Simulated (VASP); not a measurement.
# Si3As (Pm-3m) in VASP: relaxation of cell and atoms with PBE

Aim: the relaxation of cell and atoms of Si3As with PBE.

Everything below comes from runs of VASP 6.6.1. Logs are shortened: lines on timing, memory, paths and dates and some standing lists are left out, and cuts for length are marked.

## (1) The cell of the first run

The structure is cubic, space group Pm-3m (No. 221). The conventional cell has a = 4.357 Å, b = 4.357 Å, c = 4.357 Å, α = 90.00°, β = 90.00°, γ = 90.00°. Si (site symmetry 4/mmm) has 2 As at 2.18 Å within 2.9 Å. As (site symmetry m-3m) has 6 Si at 2.18 Å within 2.9 Å.

## (2) Relaxation of cell and atoms, PBE

INCAR

```
SYSTEM = Si3As
PREC     = Accurate       ! precision mode
ENCUT    = 500            ! plane-wave cutoff, eV
EDIFF    = 1E-7           ! SCF threshold, eV
ISMEAR   = 0              ! smearing method
SIGMA    = 0.1            ! smearing width, eV
LREAL    = .FALSE.        ! projectors in reciprocal space
LASPH    = .TRUE.         ! aspherical terms in the spheres
NELM     = 120            ! most SCF steps
ALGO     = Normal         ! electronic algorithm
ISIF     = 3              ! what is computed and relaxed
LWAVE    = .FALSE.        ! write WAVECAR
LCHARG   = .FALSE.        ! write CHGCAR
GGA      = PE             ! functional
IBRION   = 2              ! ionic algorithm
NSW      = 90             ! ionic steps
EDIFFG   = -0.04          ! ionic threshold
GGA_COMPAT= .FALSE.      
NELMIN   = 4
```

KPOINTS

```
regular mesh
0
G
  4 4 4
  0 0 0
```

POSCAR

```
Si3As
1.0
    4.3568578669      0.0000000000      0.0000000000
    0.0000000000      4.3568578669      0.0000000000
    0.0000000000      0.0000000000      4.3568578669
Si As
3 1
Direct
    0.5000000000      0.0000000000      0.0000000000
    0.0000000000      0.5000000000      0.0000000000
    0.0000000000      0.0000000000      0.5000000000
    0.0000000000      0.0000000000      0.0000000000
```

Potentials or basis: VASP PAW PBE potentials, release 64 (Si, As).

Started as:

```console
$ cat potpaw_PBE.64/Si/POTCAR potpaw_PBE.64/As/POTCAR > POTCAR
$ mpirun -np 1 vasp_std > vasp.out
```

OUTCAR:

```text
SYSTEM = Si3As
   PREC = Accurate
   ENCUT = 500
   EDIFF = 1E-7
   ISMEAR = 0
   LREAL = .FALSE.
   LASPH = .TRUE.
   NELM = 120
   ISIF = 3
   GGA = PE
   IBRION = 2
   NSW = 90
   EDIFFG = -0.04
   NELMIN = 4

 ion  position               nearest neighbor table
   1  0.500  0.000  0.000-   4 2.18   4 2.18   2 3.08   3 3.08   2 3.08   2 3.08   3 3.08   3 3.08
                             3 3.08   2 3.08
   2  0.000  0.500  0.000-   4 2.18   4 2.18   1 3.08   3 3.08   1 3.08   3 3.08   3 3.08   3 3.08
                             1 3.08   1 3.08
   3  0.000  0.000  0.500-   4 2.18   4 2.18   1 3.08   1 3.08   2 3.08   2 3.08   2 3.08   2 3.08
                             1 3.08   1 3.08
   4  0.000  0.000  0.000-   1 2.18   2 2.18   3 2.18   3 2.18   2 2.18   1 2.18

  LATTYP: Found a simple cubic cell.
 ALAT       =     4.3568578669

  Lattice vectors:

 A1 = (   4.3568578669,   0.0000000000,   0.0000000000)
 A2 = (   0.0000000000,   4.3568578669,   0.0000000000)
 A3 = (   0.0000000000,   0.0000000000,   4.3568578669)

Analysis of symmetry for initial positions (statically):
=====================================================================
 Subroutine PRICEL returns:
 Original cell was already a primitive cell.

 Routine SETGRP: Setting up the symmetry group for a
 simple cubic supercell.

 Subroutine GETGRP returns: Found 48 space group operations
 (whereof 48 operations were pure point group operations)
 out of a pool of 48 trial point group operations.

The static configuration has the point symmetry O_h .

Analysis of symmetry for dynamics (positions and initial velocities):
=====================================================================
 Subroutine PRICEL returns:
 Original cell was already a primitive cell.

 Routine SETGRP: Setting up the symmetry group for a
 simple cubic supercell.

 Subroutine GETGRP returns: Found 48 space group operations
 (whereof 48 operations were pure point group operations)
 out of a pool of 48 trial point group operations.

The dynamic configuration has the point symmetry O_h .

 Subroutine INISYM returns: Found 48 space group operations
 (whereof 48 operations are pure point group operations),
 and found     1 'primitive' translations

----------------------------------------------------------------------------------------

                                     Primitive cell

  volume of cell :      82.7028

  direct lattice vectors                    reciprocal lattice vectors
     4.356857867  0.000000000  0.000000000     0.229523209  0.000000000  0.000000000
     0.000000000  4.356857867  0.000000000     0.000000000  0.229523209  0.000000000
     0.000000000  0.000000000  4.356857867     0.000000000  0.000000000  0.229523209

  length of vectors
     4.356857867  4.356857867  4.356857867     0.229523209  0.229523209  0.229523209

  position of ions in fractional coordinates (direct lattice)
     0.500000000  0.000000000  0.000000000
     0.000000000  0.500000000  0.000000000
     0.000000000  0.000000000  0.500000000
     0.000000000  0.000000000  0.000000000

  ion indices of the primitive-cell ions
   primitive index   ion index
                 1           1
                 2           2
                 3           3
                 4           4

----------------------------------------------------------------------------------------

 KPOINTS: regular mesh

Automatic generation of k-mesh.
 Grid dimensions read from file:
 generate k-points for:    4    4    4

 Generating k-lattice:

  Cartesian coordinates                     Fractional coordinates (reciprocal lattice)
     0.057380802  0.000000000  0.000000000     0.250000000  0.000000000  0.000000000
     0.000000000  0.057380802  0.000000000     0.000000000  0.250000000  0.000000000
     0.000000000  0.000000000  0.057380802     0.000000000  0.000000000  0.250000000

  Length of vectors
     0.057380802  0.057380802  0.057380802

  Shift w.r.t. Gamma in fractional coordinates (k-lattice)
     0.000000000  0.000000000  0.000000000

 Subroutine IBZKPT returns following result:
 ===========================================

 Found     10 irreducible k-points:

 Following reciprocal coordinates:
            Coordinates               Weight
  0.000000  0.000000  0.000000      1.000000
  0.250000  0.000000  0.000000      6.000000
  0.500000  0.000000  0.000000      3.000000
  0.250000  0.250000  0.000000     12.000000
  0.500000  0.250000  0.000000     12.000000
  0.500000  0.500000  0.000000      3.000000
  0.250000  0.250000  0.250000      8.000000
  0.500000  0.250000  0.250000     12.000000
  0.500000  0.500000  0.250000      6.000000
  0.500000  0.500000  0.500000      1.000000
   k-points           NKPTS =     10   k-points in BZ     NKDIM =     10   number of bands    NBANDS=     12
   number of dos      NEDOS =    301   number of ions     NIONS =      4
   total plane-waves  NPLWV =  32768
   dimension x,y,z NGX =    32 NGY =   32 NGZ =   32
   dimension x,y,z NGXF=    64 NGYF=   64 NGZF=   64
   ions per type =               3   1
   NGX,Y,Z   is equivalent  to a cutoff of  12.21, 12.21, 12.21 a.u.
   NGXF,Y,Z  is equivalent  to a cutoff of  24.42, 24.42, 24.42 a.u.
 SYSTEM =  Si3As
   PREC   = accura    normal or accurate (medium, high low for compatibility)
   ISTART =      0    job   : 0-new  1-cont  2-samecut
   ICHARG =      2    charge: 1-file 2-atom 10-const
   ISPIN  =      1    spin polarized calculation?
   LNONCOLLINEAR =      F non collinear calculations
   LSORBIT =      F    spin-orbit coupling
   LASPH  =      T    aspherical Exc in radial PAW
   ENCUT  =  500.0 eV  36.75 Ry    6.06 a.u.   7.94  7.94  7.94*2*pi/ulx,y,z
   NELM   =    120;   NELMIN=  4; NELMDL= -5     # of ELM steps
   EDIFF  = 0.1E-06   stopping-criterion for ELM
   LREAL  =      F    real-space projection
   EDIFFG = -.4E-01   stopping-criterion for IOM
   NSW    =     90    number of steps for IOM
   IBRION =      2    ionic relax: 0-MD 1-quasi-New 2-CG
   NFREE  =      1    steps in history (QN), initial steepest desc. (CG)
   ISIF   =      3    stress and relaxation
   ISYM   =      2    0-nonsym 1-usesym 2-fastsym
   POTIM  = 0.5000    time-step for ionic-motion
   TEBEG  =    0.0;   TEEND  =   0.0 temperature during run
   PSTRESS=    0.0 pullay stress
   NELECT =      17.0000    total number of electrons
   NUPDOWN=      -1.0000    fix difference up-down
   EMIN   =  10.00;   EMAX   =-10.00  energy-range for DOS
   EFERMI =   0.00;   METHOD = LEGACY
   ISMEAR =     0;   SIGMA  =   0.10  broadening in eV -4-tet -1-fermi 0-gaus
   EFERMI_NEDOS =   21; number of points for ismear=-14 and -15
   IALGO  =     38    algorithm
   IMIX   =      4    mixing-type and parameters
     AMIX     =   0.40;   BMIX     =  1.00
     AMIX_MAG =   1.60;   BMIX_MAG =  1.00
  volume/ion in A,a.u.               =      20.68       139.53
  Fermi-wavevector in a.u.,A,eV,Ry     =   0.966165  1.825786 12.700683  0.933474
  Thomas-Fermi vector in A             =   2.095943
   LORBIT       =      0    0 simple, 1 ext, 2 COOP (PROOUT), +10 PAW based schemes
   GGA     = PE    functional components
   LHFCALC =     F    Hartree Fock is set to
   AEXX    =    0.0000 exact exchange contribution
   IVDW    =     0    specifies the selected vdW correction
   LEPSILON=     F    determine dielectric tensor
   LRPA    =     F    only Hartree local field effects (RPA)
 conjugate gradient relaxation of ions
 non-spin polarized calculation
 Gauss-broadening in eV      SIGMA  =   0.10
  energy-cutoff  :      500.00
  volume of cell :       82.70
 maximum number of plane-waves:      2176
 NGX is ok and might be reduce to    32

--------------------------------------- Ionic step        1  -------------------------------------------

 number of electron      17.0000002 magnetization

 Free energy of the ion-electron system (eV)
  ---------------------------------------------------
  ext. energy  EPLUGINS =         0.00000000
  ---------------------------------------------------
  free energy    TOTEN  =       -12.96683521 eV

  energy without entropy =      -12.94579203  energy(sigma->0) =      -12.95631362

 E-fermi :   5.8789     XC(G=0):  -9.3629

 val. band max:        5.8720587082   @ k =   0.2500   0.0000   0.0000
 cond. band min:       5.9977981052   @ k =   0.5000   0.2500   0.0000
 fundamental gap:      0.1257393969
 Fermi energy:         5.8788972571

 k-point     1 :       0.0000    0.0000    0.0000
  band No.  band energies     occupation
      1     -10.2288      2.00000
      2      -1.5318      2.00000
      3      -1.5318      2.00000
      4      -1.5318      2.00000
      5       0.2055      2.00000
      6       0.2055      2.00000
      7       1.3851      2.00000
      8       7.8155      0.00000
      9       7.8155      0.00000
     10       7.8375      0.00000
     11       7.8478      0.00000
     12       7.8478      0.00000
[... 244 lines left out ...]
  energy  without entropy=      -15.2670242357  energy(sigma->0) =      -15.27848733

--------------------------------------- Ionic step        4  -------------------------------------------

 number of electron      17.0000002 magnetization

 Free energy of the ion-electron system (eV)
  ---------------------------------------------------
  ext. energy  EPLUGINS =         0.00000000
  ---------------------------------------------------
  free energy    TOTEN  =       -15.29037653 eV

  energy without entropy =      -15.26795469  energy(sigma->0) =      -15.27916561

 E-fermi :   3.2445     XC(G=0):  -8.1008

 val. band max:        3.0171193125   @ k =   0.5000   0.0000   0.0000
 cond. band min:       3.2456650410   @ k =   0.5000   0.2500   0.0000
 fundamental gap:      0.2285457285
 Fermi energy:         3.2445056557

 k-point     1 :       0.0000    0.0000    0.0000
  band No.  band energies     occupation
      1     -10.8659      2.00000
      2      -2.9389      2.00000
      3      -2.9389      2.00000
      4      -2.8077      2.00000
      5      -2.8077      2.00000
      6      -2.8077      2.00000
      7      -1.8294      2.00000
      8       4.4126      0.00000
      9       4.4126      0.00000
     10       4.4127      0.00000
     11       4.4306      0.00000
     12       4.4306      0.00000
[... 164 lines left out ...]
  FREE ENERGIE OF THE ION-ELECTRON SYSTEM (eV)
  ---------------------------------------------------
  free  energy   TOTEN  =       -15.2903765325 eV

  energy  without entropy=      -15.2679546892  energy(sigma->0) =      -15.27916561

 reached required accuracy - stopping structural energy minimisation
```

It took 42 s on 1 thread of Intel Xeon (Emerald Rapids), shared host; peak memory 0.18 GiB.

Results:

```
Free energy                           : -15.2904 eV
Relaxed volume                        : 29.03 Å³/atom
Relaxed cell                          : a = 4.879 Å, b = 4.879 Å, c = 4.879 Å, α = 90.00°, β = 90.00°, γ = 90.00°
Space group after relaxing (to 0.1 Å) : Pm-3m (No. 221)
Energy gained by relaxing             : 580.9 meV/atom
Ionic steps                           : 4
Pressure after relaxing               : -0.1 GPa
Band gap on the k mesh                : zero (an odd number of electrons rules out a gap without spin polarisation)
```

Step by step:
| step | energy change (eV) | largest force (eV/Å) | pressure (GPa) | volume (Å³) |
| --- | --- | --- | --- | --- |
| 1 | 0.0000 | 0.0000 | 30.47 | 82.70 |
| 2 | -1.8982 | 0.0000 | -4.93 | 139.26 |
| 3 | -2.3231 | 0.0000 | 0.24 | 115.26 |
| 4 | -2.3235 | 0.0000 | -0.07 | 116.13 |

Final structure:
```
Si As
1.0
     4.87880    0.00000    0.00000
     0.00000    4.87880    0.00000
     0.00000    0.00000    4.87880
Si As
3 1
Direct
  0.50000 0.00000 0.00000
  0.00000 0.50000 0.00000
  0.00000 0.00000 0.50000
  0.00000 0.00000 0.00000
```

Caveat: the k points lie up to 0.32 Å⁻¹ apart in the final cell, too coarse for converged energies and pressures of a metal; the volume moved by over 15 % at a fixed basis, so the end points are rough; an odd number of electrons without spin polarisation forces a metal; a magnetic or distorted state may lie lower.

The gap in the log of VASP goes by the Fermi energy; the results here count the filled bands.